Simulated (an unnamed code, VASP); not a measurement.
## Be2P: VASP beside the unnamed code

```
Be P
1.0
     3.41412   -0.01354    0.36629
    -1.71717    2.97614   -0.00209
     0.91696    0.53219    7.60731
Be P
4 2
Cartesian
  1.0163 0.5887 2.6392
  0.5762 0.3332 6.7499
  -0.5589 -0.3227 1.1813
  0.7996 0.4649 4.6596
  0.9037 2.5077 3.7428
  -0.4579 1.7178 0.2870
```

Change from the starting cell: cell x2, atoms moved at random (sigma 0.05 Å) and cell strained at random (1.5 %), then relaxed without symmetry.

Alike in both runs: functional PBE; k mesh 6 × 6 × 4; occupations gaussian, width 0.2 eV; no spin polarisation.

The unnamed code relaxed the structure, and its values are those at the end. VASP's run is a single point on that final structure, the one shown.

|  | VASP | unnamed code |
| --- | --- | --- |
| version | VASP 6.6.1 | unnamed code |
| potentials or method | VASP PAW PBE potentials, release 64 (Be, P) | scalar-relativistic, plane waves, PAW |
| plane-wave cutoff (eV) | 520 | 420 |
| valence electrons in the cell | 18 | 18 |

```tsv
	VASP	unnamed code	unnamed code less VASP
gap on the k mesh at the Fermi level (eV)	none	none	-
pressure (GPa)	0.0	0.0	-0.03
rms of the force components (eV/Å)	0.006	0.002	-0.0045
```

A gap of «none» marks a metal or a gap that the smearing closes. The functional is the same, so the differences come from potentials, cutoffs and numerics.

The k mesh is coarse, so the values compare programs but aren't converged.

Cost of the runs:

- unnamed code: 129 s of wall time on 1 thread of an Arm Neoverse V2, started by `dft run input.yaml --threads 1 --pin off --max-ram 2048MiB --backend cpu --events-out ev --progress --plain --runs-dir out`.

Each time is that of a single run on a shared host, so it is rough. The unnamed code's time covers its whole relaxation, of 13 steps. The unnamed code was a development build. These times show the scale of the cost.
